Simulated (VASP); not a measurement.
## SnSe2: single point with LDA

The system is SnSe2.

```
CELL_PARAMETERS angstrom
1.91229 1.10406 6.33509
-1.91229 1.10406 6.33509
0.00000 -2.20812 6.33509
ATOMIC_POSITIONS crystal
Sn 0.00000 0.00000 0.00000
Se 0.25056 0.25056 0.25056
Se 0.74944 0.74944 0.74944
```

```json
{"Program": "VASP 6.6.1", "Task": "single point", "Functional": "LDA", "Potentials or basis": "VASP PAW LDA potentials, release 64 (Sn_d, Se)", "Cutoff": "500 eV", "k mesh": "4 × 4 × 4", "Occupations": "gaussian, width 0.01 eV", "Spin": "no spin polarisation"}
```

```json
{
  "Pressure": "-1.0 GPa",
  "Largest force": "0.093 eV/Å",
  "Band gap on the k mesh": "0.25 eV (least direct gap 0.38 eV)"
}
```

Forces on the atoms (eV/Å):
```
Sn   0.000  0.000  0.000
Se   0.000  0.000  0.093
Se   0.000  0.000 -0.093
```

Stress tensor (GPa, compression positive):
```
-0.67  0.00  0.00
 0.00 -0.67  0.00
 0.00  0.00 -1.57
```

Levels at points of the mesh, in eV from the valence-band top:
| k point | band 11 | band 12 | band 13 | band 14 | band 15 | band 16 |
| --- | --- | --- | --- | --- | --- | --- |
| (0.00, 0.00, 0.00) | -0.18 | -0.18 | -0.14 | 0.90 | 2.94 | 4.45 |
| (0.50, 0.00, 0.00) | -2.25 | -1.36 | -0.53 | 1.10 | 3.84 | 6.07 |
| (0.50, 0.50, 0.00) | -2.14 | -0.20 | -0.13 | 0.25 | 3.63 | 5.03 |
| (0.50, 0.50, 0.50) | -0.60 | -0.05 | -0.05 | 2.37 | 2.93 | 4.52 |

It took 74 s on 1 thread of Intel Xeon 8481C, with other jobs on the host, peak memory 0.26 GiB.

Caveat: the k points lie up to 0.48 Å⁻¹ apart; semilocal functionals underestimate gaps, and a narrow one can read as zero; spin-orbit coupling is left out, which moves the levels of the heavy elements. A k mesh can miss the band edges.
